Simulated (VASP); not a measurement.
# Pb (Fm-3m) in VASP: single point with r2SCAN+rVV10

Aim: the single point of Pb with r2SCAN+rVV10.

All numbers are computed with VASP 6.6.1; they aren't measurements. Logs are shortened: lines on timing, memory, paths and dates and some standing lists are left out, and cuts for length are marked.

## 1. The cell of the first run

Symmetry: Fm-3m, No. 225, cubic system. Conventional cell: a = 4.964 Å, b = 4.964 Å, c = 4.964 Å, α = 90.00°, β = 90.00°, γ = 90.00°. Within 4.6 Å of Pb (site symmetry m-3m) lie 12 Pb at 3.51 Å.

## 2. Single point, r2SCAN+rVV10

The input, POSCAR:

```
Pb
1.0
    0.0000000000      2.4821051379      2.4821051379
    2.4821051379      0.0000000000      2.4821051379
    2.4821051379      2.4821051379      0.0000000000
Pb
1
Direct
    0.0000000000      0.0000000000      0.0000000000
```

The input, INCAR.step1:

```
SYSTEM = Pb
ALGO     = Normal         ! electronic algorithm
EDIFF    = 1E-5           ! SCF threshold, eV
ENCUT    = 550            ! plane-wave cutoff, eV
GGA      = PE             ! functional
GGA_COMPAT= .FALSE.      
ISMEAR   = -1             ! smearing method
LASPH    = .TRUE.         ! aspherical terms in the spheres
LCHARG   = .FALSE.        ! write CHGCAR
LREAL    = .FALSE.        ! projectors in reciprocal space
LWAVE    = .TRUE.         ! write WAVECAR
NBANDS   = 13             ! bands
NELM     = 120            ! most SCF steps
PREC     = Accurate       ! precision mode
SIGMA    = 0.05           ! smearing width, eV
```

The input, INCAR.step2:

```
SYSTEM = Pb
ALGO     = Normal         ! electronic algorithm
BPARAM   = 11.95        
CPARAM   = 0.0093       
EDIFF    = 1E-6           ! SCF threshold, eV
ENCUT    = 550            ! plane-wave cutoff, eV
GGA_COMPAT= .FALSE.      
ISIF     = 2              ! what is computed and relaxed
ISMEAR   = -1             ! smearing method
ISTART   = 1            
IVDW_NL  = 2            
LASPH    = .TRUE.         ! aspherical terms in the spheres
LCHARG   = .FALSE.        ! write CHGCAR
LMIXTAU  = .TRUE.       
LREAL    = .FALSE.        ! projectors in reciprocal space
LUSE_VDW = .TRUE.       
LWAVE    = .FALSE.        ! write WAVECAR
METAGGA  = R2SCAN         ! meta-GGA
NBANDS   = 13             ! bands
NELM     = 120            ! most SCF steps
PREC     = Accurate       ! precision mode
SIGMA    = 0.05           ! smearing width, eV
```

The input, KPOINTS:

```
k-points
0
G
  12 12 12
  0 0 0
```

Potentials or basis: VASP PAW PBE potentials, release 64 (Pb_d).

Run with:

```
cat potpaw_PBE.64/Pb_d/POTCAR > POTCAR
cp INCAR.step1 INCAR
mpirun -np 1 vasp_std > vasp.out
cp INCAR.step2 INCAR
mpirun -np 1 vasp_std > vasp.out
```

OUTCAR:

```text
SYSTEM = Pb
   BPARAM = 11.95
   EDIFF = 1E-6
   ENCUT = 550
   ISIF = 2
   ISMEAR = -1
   ISTART = 1
   IVDW_NL = 2
   LASPH = .TRUE.
   LREAL = .FALSE.
   METAGGA = R2SCAN
   NELM = 120
   PREC = Accurate

 ion  position               nearest neighbor table
   1  0.000  0.000  0.000-

  LATTYP: Found a face centered cubic cell.
 ALAT       =     4.9642102758

  Lattice vectors:

 A1 = (   0.0000000000,   2.4821051379,   2.4821051379)
 A2 = (   2.4821051379,   0.0000000000,   2.4821051379)
 A3 = (   2.4821051379,   2.4821051379,   0.0000000000)

Analysis of symmetry for initial positions (statically):
=====================================================================
 Subroutine PRICEL returns:
 Original cell was already a primitive cell.

 Routine SETGRP: Setting up the symmetry group for a
 face centered cubic supercell.

 Subroutine GETGRP returns: Found 48 space group operations
 (whereof 48 operations were pure point group operations)
 out of a pool of 48 trial point group operations.

The static configuration has the point symmetry O_h .

Analysis of symmetry for dynamics (positions and initial velocities):
=====================================================================
 Subroutine PRICEL returns:
 Original cell was already a primitive cell.

 Routine SETGRP: Setting up the symmetry group for a
 face centered cubic supercell.

 Subroutine GETGRP returns: Found 48 space group operations
 (whereof 48 operations were pure point group operations)
 out of a pool of 48 trial point group operations.

The dynamic configuration has the point symmetry O_h .

 Subroutine INISYM returns: Found 48 space group operations
 (whereof 48 operations are pure point group operations),
 and found     1 'primitive' translations

----------------------------------------------------------------------------------------

                                     Primitive cell

  volume of cell :      30.5837

  direct lattice vectors                    reciprocal lattice vectors
     0.000000000  2.482105138  2.482105138    -0.201441910  0.201441910  0.201441910
     2.482105138  0.000000000  2.482105138     0.201441910 -0.201441910  0.201441910
     2.482105138  2.482105138  0.000000000     0.201441910  0.201441910 -0.201441910

  length of vectors
     3.510226749  3.510226749  3.510226749     0.348907623  0.348907623  0.348907623

  position of ions in fractional coordinates (direct lattice)
     0.000000000  0.000000000  0.000000000

  ion indices of the primitive-cell ions
   primitive index   ion index
                 1           1

----------------------------------------------------------------------------------------

 KPOINTS: k-points

Automatic generation of k-mesh.
 Grid dimensions read from file:
 generate k-points for:   12   12   12

 Generating k-lattice:

  Cartesian coordinates                     Fractional coordinates (reciprocal lattice)
    -0.016786826  0.016786826  0.016786826     0.083333333  0.000000000  0.000000000
     0.016786826 -0.016786826  0.016786826     0.000000000  0.083333333  0.000000000
     0.016786826  0.016786826 -0.016786826     0.000000000  0.000000000  0.083333333

  Length of vectors
     0.029075635  0.029075635  0.029075635

  Shift w.r.t. Gamma in fractional coordinates (k-lattice)
     0.000000000  0.000000000  0.000000000

 Subroutine IBZKPT returns following result:
 ===========================================

 Found     72 irreducible k-points:

 Following reciprocal coordinates:
            Coordinates               Weight
  0.000000  0.000000  0.000000      1.000000
  0.083333  0.000000  0.000000      8.000000
  0.166667  0.000000  0.000000      8.000000
  0.250000  0.000000  0.000000      8.000000
  0.333333  0.000000  0.000000      8.000000
  0.416667  0.000000  0.000000      8.000000
[... 16 lines left out ...]
  0.500000  0.166667  0.000000     24.000000
 -0.416667  0.166667  0.000000     24.000000
 [... further k-points ...]
   k-points           NKPTS =     72   k-points in BZ     NKDIM =     72   number of bands    NBANDS=     13
   number of dos      NEDOS =    301   number of ions     NIONS =      1
   total plane-waves  NPLWV =  21952
   dimension x,y,z NGX =    28 NGY =   28 NGZ =   28
   dimension x,y,z NGXF=    56 NGYF=   56 NGZF=   56
   ions per type =               1
   NGX,Y,Z   is equivalent  to a cutoff of  13.26, 13.26, 13.26 a.u.
   NGXF,Y,Z  is equivalent  to a cutoff of  26.52, 26.52, 26.52 a.u.
 SYSTEM =  Pb
   PREC   = accura    normal or accurate (medium, high low for compatibility)
   ISTART =      1    job   : 0-new  1-cont  2-samecut
   ICHARG =      0    charge: 1-file 2-atom 10-const
   ISPIN  =      1    spin polarized calculation?
   LNONCOLLINEAR =      F non collinear calculations
   LSORBIT =      F    spin-orbit coupling
   LASPH  =      T    aspherical Exc in radial PAW
   ENCUT  =  550.0 eV  40.42 Ry    6.36 a.u.   6.71  6.71  6.71*2*pi/ulx,y,z
   NELM   =    120;   NELMIN=  2; NELMDL=  0     # of ELM steps
   EDIFF  = 0.1E-05   stopping-criterion for ELM
   LREAL  =      F    real-space projection
   EDIFFG = 0.1E-04   stopping-criterion for IOM
   NSW    =      0    number of steps for IOM
   IBRION =     -1    ionic relax: 0-MD 1-quasi-New 2-CG
   NFREE  =      0    steps in history (QN), initial steepest desc. (CG)
   ISIF   =      2    stress and relaxation
   ISYM   =      2    0-nonsym 1-usesym 2-fastsym
   POTIM  = 0.5000    time-step for ionic-motion
   TEBEG  =    0.0;   TEEND  =   0.0 temperature during run
   PSTRESS=    0.0 pullay stress
   NELECT =      14.0000    total number of electrons
   NUPDOWN=      -1.0000    fix difference up-down
   EMIN   =  10.00;   EMAX   =-10.00  energy-range for DOS
   EFERMI =   0.00;   METHOD = LEGACY
   ISMEAR =    -1;   SIGMA  =   0.05  broadening in eV -4-tet -1-fermi 0-gaus
   EFERMI_NEDOS =   21; number of points for ismear=-14 and -15
   IALGO  =     38    algorithm
   IMIX   =      4    mixing-type and parameters
     AMIX     =   0.40;   BMIX     =  1.00
     AMIX_MAG =   1.60;   BMIX_MAG =  1.00
  volume/ion in A,a.u.               =      30.58       206.39
  Fermi-wavevector in a.u.,A,eV,Ry     =   1.261694  2.384256 21.658727  1.591872
  Thomas-Fermi vector in A             =   2.395140
   LORBIT       =      0    0 simple, 1 ext, 2 COOP (PROOUT), +10 PAW based schemes
   METAGGA = R2SCAN    functional components
   LHFCALC =     F    Hartree Fock is set to
   AEXX    =    0.0000 exact exchange contribution
   IVDW_NL    =     2    kernel type
   BPARAM     =11.9500
   IVDW    =     0    specifies the selected vdW correction
   LEPSILON=     F    determine dielectric tensor
   LRPA    =     F    only Hartree local field effects (RPA)
 non-spin polarized calculation
  energy-cutoff  :      550.00
  volume of cell :       30.58
 maximum number of plane-waves:       934
   NGX = 13   NGY = 13   NGZ = 13

 number of electron      14.0000000 magnetization

 Free energy of the ion-electron system (eV)
  ---------------------------------------------------
  ext. energy  EPLUGINS =         0.00000000
  ---------------------------------------------------
  free energy    TOTEN  =       -55.90464448 eV

  energy without entropy =      -55.89561719  energy(sigma->0) =      -55.90013084

 E-fermi :   7.1517     XC(G=0): -10.9103

 val. band max:        7.1254396346   @ k =  -0.1667   0.2500   0.0833
 cond. band min:       7.1700437933   @ k =  -0.2500   0.0833   0.0000
 fundamental gap:      0.0446041587
 Fermi energy:         7.1517467939

 k-point     1 :       0.0000    0.0000    0.0000
  band No.  band energies     occupation
      1     -10.5763      2.00000
      2     -10.5763      2.00000
      3     -10.5763      2.00000
      4     -10.4316      2.00000
      5     -10.4316      2.00000
      6      -5.1285      2.00000
      7      14.7766      0.00000
      8      14.7766      0.00000
      9      14.7766      0.00000
     10      17.5005      0.00000
     11      19.2769      0.00000
     12      20.1340      0.00000
     13      20.1340      0.00000

 k-point     2 :       0.0833    0.0000    0.0000
  band No.  band energies     occupation
      1     -10.5766      2.00000
      2     -10.5660      2.00000
      3     -10.5660      2.00000
      4     -10.4322      2.00000
      5     -10.4322      2.00000
      6      -4.9891      2.00000
      7      13.2335      0.00000
      8      14.6028      0.00000
      9      14.6028      0.00000
     10      17.1782      0.00000
     11      19.8930      0.00000
     12      20.4426      0.00000
     13      20.4426      0.00000

 k-point     3 :       0.1667    0.0000    0.0000
  band No.  band energies     occupation
      1     -10.5790      2.00000
      2     -10.5456      2.00000
      3     -10.5456      2.00000
      4     -10.4255      2.00000
      5     -10.4255      2.00000
      6      -4.5707      2.00000
      7      10.5668      0.00000
      8      14.1833      0.00000
      9      14.1833      0.00000
     10      16.8429      0.00000
     11      20.5035      0.00000
     12      20.8632      0.00000
     13      20.8632      0.00000

 k-point     4 :       0.2500    0.0000    0.0000
  band No.  band energies     occupation
      1     -10.5855      2.00000
      2     -10.5395      2.00000
      3     -10.5395      2.00000
      4     -10.3939      2.00000
      5     -10.3939      2.00000
      6      -3.8789      2.00000
      7       7.9198      0.00000
      8      13.6930      0.00000
      9      13.6930      0.00000
     10      16.6431      0.00000
     11      19.3241      0.00000
     12      20.0580      0.00000
     13      20.0580      0.00000

 k-point     5 :       0.3333    0.0000    0.0000
  band No.  band energies     occupation
      1     -10.5954      2.00000
      2     -10.5493      2.00000
      3     -10.5493      2.00000
      4     -10.3454      2.00000
      5     -10.3454      2.00000
      6      -2.9489      2.00000
      7       5.5383      2.00000
      8      13.2598      0.00000
      9      13.2598      0.00000
     10      16.6043      0.00000
     11      18.3341      0.00000
     12      19.3838      0.00000
     13      19.3838      0.00000
[... 257 lines left out ...]
 k-point    22 :       0.4167    0.1667    0.0000
  band No.  band energies     occupation
      1     -10.6211      2.00000
      2     -10.5356      2.00000
      3     -10.4845      2.00000
      4     -10.3914      2.00000
      5     -10.2959      2.00000
      6      -2.1495      2.00000
      7       5.2306      2.00000
      8      10.5891      0.00000
      9      11.4041      0.00000
     10      15.2086      0.00000
     11      19.6117      0.00000
     12      21.1232      0.00000
     13      21.4874      0.00000

 k-point    23 :       0.5000    0.1667    0.0000
  band No.  band energies     occupation
      1     -10.6119      2.00000
      2     -10.5369      2.00000
      3     -10.4966      2.00000
      4     -10.3647      2.00000
      5     -10.2859      2.00000
      6      -1.2335      2.00000
      7       3.6906      2.00000
      8       9.8867      0.00000
      9      11.5618      0.00000
     10      15.2040      0.00000
     11      20.0554      0.00000
     12      20.8395      0.00000
     13      22.1113      0.00000

 k-point    24 :      -0.4167    0.1667    0.0000
  band No.  band energies     occupation
      1     -10.5978      2.00000
      2     -10.5390      2.00000
      3     -10.5027      2.00000
      4     -10.3450      2.00000
      5     -10.3081      2.00000
      6      -1.0556      2.00000
      7       3.4380      2.00000
      8       9.4127      0.00000
      9      12.0112      0.00000
     10      15.4692      0.00000
     11      19.6304      0.00000
     12      20.3892      0.00000
     13      22.9825      0.00000

 [... further k-points ...]

------------------------ aborting loop because EDIFF is reached ----------------------------------------

  FORCE on cell =-STRESS in cart. coord.  units (eV):
  Direction    XX          YY          ZZ          XY          YZ          ZX
  --------------------------------------------------------------------------------------
  -------------------------------------------------------------------------------------
  Total        0.0355446      0.0355446      0.0355446      0.0000000     -0.0000000      0.0000000
  in kB        1.8620600      1.8620600      1.8620600      0.0000000     -0.0000000      0.0000000
  external PRESSURE =       1.8620600 kB  Pullay stress =       0.0000000 kB

 VOLUME and BASIS-vectors are now :
 -----------------------------------------------------------------------------
  energy-cutoff  :      550.00
  volume of cell :       30.58
      direct lattice vectors                 reciprocal lattice vectors
     0.000000000  2.482105138  2.482105138    -0.201441910  0.201441910  0.201441910
     2.482105138  0.000000000  2.482105138     0.201441910 -0.201441910  0.201441910
     2.482105138  2.482105138  0.000000000     0.201441910  0.201441910 -0.201441910

 POSITION                                       TOTAL-FORCE (eV/Angst)
 -----------------------------------------------------------------------------------
      0.00000      0.00000      0.00000         0.000000      0.000000     -0.000000
 -----------------------------------------------------------------------------------
    total drift:                               -0.000000     -0.000000     -0.000000

  FREE ENERGIE OF THE ION-ELECTRON SYSTEM (eV)
  ---------------------------------------------------
  free  energy   TOTEN  =       -55.9046444834 eV

  energy  without entropy=      -55.8956171932  energy(sigma->0) =      -55.90013084
```

It took 1.8 min on 1 thread of Intel Xeon 8481C, shared host; peak memory 0.28 GiB.

What came out:

```
Free energy            : -55.9046 eV
Pressure               : 0.2 GPa
Band gap on the k mesh : zero (bands 7 and 8 overlap by 9.30 eV)
```

Caveat: the PAW data sets were made with another functional, which shifts forces and pressure a little; spin-orbit coupling is left out, which moves the levels of the heavy elements.

The gap in the log of VASP goes by the Fermi energy; the results here count the filled bands.